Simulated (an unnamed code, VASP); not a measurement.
Two plane-wave programs on NbH

```
Nb H
1.0
    -1.60696    1.60696    1.98430
     1.60696   -1.60696    1.98430
     1.60696    1.60696   -1.98430
Nb H
1 1
Direct
  0.00000 0.00000 0.00000
  0.28760 0.28760 0.80199
```

Alike in both runs: task single point; functional PBEsol; k mesh 20 × 20 × 20; occupations gaussian, width 0.15 eV; no spin polarisation.

```csv
,VASP,unnamed code
version,VASP 6.6.1,unnamed code
potentials or method,"VASP PAW PBE potentials, release 64 (Nb_sv, H), cutoff 520 eV","scalar-relativistic, plane waves, PAW"
valence electrons in the cell,14,14
```

The unnamed code gave:

* gap on the k mesh at the Fermi level (eV): none
* pressure (GPa): 9.0
* traceless stress, the component that is largest in VASP (GPa): 16.00
* rms of the force components (eV/Å): 2.302

Task: What did VASP give for the same quantities?

Result: gap on the k mesh at the Fermi level (eV): none; pressure (GPa): 8.6; traceless stress, the component that is largest in VASP (GPa): 16.02; rms of the force components (eV/Å): 2.301.

VASP's potentials were made for PBE, not for PBEsol. Atom by atom the forces differ by 0.003 eV/Å (rms over components). A gap of «none» marks a metal or a gap that the smearing closes.
